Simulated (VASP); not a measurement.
Cr:

```
Cr
1.0
     2.01021   -3.40693    0.00000
     2.01021    3.40693    0.00000
     0.00000    0.00000    4.02577
Cr
4
Direct
  0.15250 0.84750 0.07850
  0.65250 0.34750 0.42150
  0.84750 0.15250 0.92150
  0.34750 0.65250 0.57850
```

| Property | Result |
| --- | --- |
| Program | VASP 6.6.1 |
| Task | relaxation of cell and atoms |
| Functional | PBEsol |
| Potentials or basis | VASP PAW PBE potentials, release 64 (Cr_pv) |
| Cutoff | 600 eV |
| k mesh | 6 × 6 × 4 |
| Occupations | gaussian, width 0.1 eV |
| Spin | no spin polarisation |

At the start: pressure -8.8 GPa; volume 13.79 Å³/atom.

Q: How do energy, volume and symmetry change on relaxing?

A: Over 31 steps the energy falls by 578.9 meV/atom and the volume is 11.58 Å³/atom (-16.0 %); space group Fmmm (No. 69, to 0.05 Å).

The path:
| step | energy change (eV) | largest force (eV/Å) | pressure (GPa) | volume (Å³) |
| --- | --- | --- | --- | --- |
| 1 | 0.0000 | 0.8588 | -8.75 | 55.14 |
| 2 | -0.1364 | 0.9451 | 15.07 | 49.30 |
| 3 | -0.2187 | 0.5756 | 4.74 | 51.36 |
| 4 | -0.3963 | 0.7055 | 2.16 | 51.98 |
| 5 | -0.4580 | 0.9533 | 0.74 | 52.51 |
| 6 | -0.6170 | 0.5830 | -6.49 | 53.40 |
| 7 | -0.7104 | 0.6168 | -12.21 | 54.10 |
| 8 | -0.9624 | 0.3875 | -22.49 | 55.22 |
| 9 | -0.8578 | 0.4654 | -30.81 | 56.18 |
| 10 | -1.0726 | 0.2083 | -25.94 | 55.55 |
| 11 | -1.0964 | 0.1946 | -26.24 | 55.53 |
| 12 | -1.1614 | 0.2133 | -27.04 | 55.45 |
| 13 | -1.2453 | 0.3776 | -28.14 | 55.24 |
| 14 | -1.3180 | 0.3742 | -27.35 | 54.83 |
| 15 | -1.5218 | 0.3638 | -24.78 | 53.63 |
| 16 | -1.8587 | 0.3405 | -18.57 | 51.26 |
| 17 | -2.1834 | 0.2735 | -0.76 | 46.73 |
| 18 | -2.1853 | 0.2653 | 1.22 | 46.35 |
| 19 | -2.2011 | 0.2248 | 1.21 | 46.33 |
| 20 | -2.2412 | 0.1087 | 1.23 | 46.27 |
| 21 | -2.2901 | 0.1820 | 1.56 | 46.12 |
| 22 | -2.2336 | 0.6576 | 4.86 | 45.72 |
| 23 | -2.2952 | 0.3236 | 2.10 | 46.04 |
| 24 | -2.3067 | 0.2201 | -0.06 | 46.41 |
| 25 | -2.3095 | 0.1415 | -1.66 | 46.70 |
| 26 | -2.3134 | 0.0797 | -0.63 | 46.47 |
| 27 | -2.3141 | 0.0606 | 0.03 | 46.35 |
| 28 | -2.3145 | 0.0563 | 0.04 | 46.34 |
| 29 | -2.3153 | 0.0476 | 0.04 | 46.32 |
| 30 | -2.3153 | 0.0463 | 0.12 | 46.31 |
| 31 | -2.3157 | 0.0325 | -0.01 | 46.33 |

Final structure:
```yaml
crystal:
  lattice:
    - [1.97244, -4.29826, 0.00000]
    - [1.97244, 4.29826, 0.00000]
    - [0.00000, 0.00000, 2.73241]
  atoms:
    - { symbol: Cr, position: [0.13169, 0.86831, 0.00212] }
    - { symbol: Cr, position: [0.63169, 0.36831, 0.49788] }
    - { symbol: Cr, position: [0.86831, 0.13169, 0.99788] }
    - { symbol: Cr, position: [0.36831, 0.63169, 0.50212] }
```

Caveat: the k points lie up to 0.57 Å⁻¹ apart in the final cell; the volume moved by over 15 % at a fixed basis, so the end points are rough; the PAW data sets were made with another functional, which shifts forces and pressure a little; the run has no spin polarisation.

Timing: the PBEsol cell relaxation behind this (4 atoms in its input) took 7.9 min of wall time on one MPI rank of Intel Xeon 6975P-C (Granite Rapids). The command was `mpirun -np 1 vasp_std > vasp.out`. The host was shared, so the time is rough.
